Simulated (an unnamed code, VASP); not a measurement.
SnPb2: VASP beside the unnamed code

File INCAR:

```
  ALGO = Fast
  EDIFF = 1E-6
  EDIFFG = -0.04
  ENCUT = 600
  GGA = PE
  IBRION = 2
  ISIF = 3
  ISMEAR = 0
  LASPH = True
  LCHARG = False
  LREAL = False
  LWAVE = False
  NELM = 100
  NSW = 90
  PREC = Accurate
  SIGMA = 0.1
```

Contents of KPOINTS:

```
k-points
0
Gamma
  4 4 4
```

File POSCAR:

```
SnPb2
1.0
    6.6080141179      0.0000000000      0.0000000000
    0.0000000000      6.6080141179      0.0000000000
    0.0000000000      0.0000000000      4.2562285100
Sn Pb
2 4
Direct
    0.0000000000      0.0000000000      0.0000000000
    0.5000000000      0.5000000000      0.5000000000
    0.3060000000      0.3060000000      0.0000000000
    0.1940000000      0.8060000000      0.5000000000
    0.6940000000      0.6940000000      0.0000000000
    0.8060000000      0.1940000000      0.5000000000
```

Input for the unnamed code:

```yaml
crystal:
  lattice:
    - [6.6080141179, 0.0, 0.0]
    - [0.0, 6.6080141179, 0.0]
    - [0.0, 0.0, 4.25622851]
  atoms:
    - { symbol: Sn, position: [0.0, 0.0, 0.0] }
    - { symbol: Sn, position: [0.5, 0.5, 0.5] }
    - { symbol: Pb, position: [0.306, 0.306, 0.0] }
    - { symbol: Pb, position: [0.194, 0.806, 0.5] }
    - { symbol: Pb, position: [0.694, 0.694, 0.0] }
    - { symbol: Pb, position: [0.806, 0.194, 0.5] }
basis:
  ecutwfc: 420
kpoints:
  mp_grid: { grid: [4, 4, 4] }
hamiltonian:
  xc: pbe
scf:
  occupations: { method: gaussian, width: 0.1 }
  lower_state_search: "off"
output:
  forces: true
  stress: true
  eigenvalues: true
relax:
  adjacent_minimum: "off"
  f_tol: 0.04
  max_steps: 70
  cell: { stress_tol: 0.4 }
```

Alike in both runs: task relaxation of cell and atoms; functional PBE; k mesh 4 × 4 × 4; occupations gaussian, width 0.1 eV; no spin polarisation.

|  | VASP | unnamed code |
| --- | --- | --- |
| version | VASP 6.6.1 | unnamed code |
| potentials or method | VASP PAW PBE potentials, release 64 (Sn_d, Pb_d) | scalar-relativistic, plane waves, PAW |
| plane-wave cutoff (eV) | 600 | 420 |
| valence electrons in the cell | 84 | 84 |

The unnamed code gave:

| Property | Result |
| --- | --- |
| gap on the k mesh at the Fermi level, each at its own relaxed structure (eV) | none |
| relaxed volume (Å³/atom) | 39.46 |
| relaxed length of the cell vector where the two differ most in proportion (Å) | 4.725 |

Question: What did VASP give for the same quantities?

Answer: gap on the k mesh at the Fermi level, each at its own relaxed structure (eV): none; relaxed volume (Å³/atom): 39.47; relaxed length of the cell vector where the two differ most in proportion (Å): 4.718.

A gap of «none» marks a metal or a gap that the smearing closes.

The k mesh is coarse, so the values compare programs but aren't converged. Neither program's run includes spin-orbit coupling. Noted on VASP's run: the volume moved by over 15 %.

Time and hardware:

|  | VASP | unnamed code |
| --- | --- | --- |
| wall time | not given | 86 s |
| run on | 1 core | 1 thread |
| processor | AMD EPYC 9R45 (Zen 5) | Arm Neoverse V1 |
| launch command | `mpirun -np 1 vasp_std > vasp.out` | `dft run input.yaml --threads 1 --pin off --max-ram 2560MiB --backend cpu --events-out ev --progress --plain --runs-dir out` |

Each run was timed once on a host shared with other jobs, which can slow it. The unnamed code's time covers its whole relaxation, of 6 steps. The unnamed code was a development build.
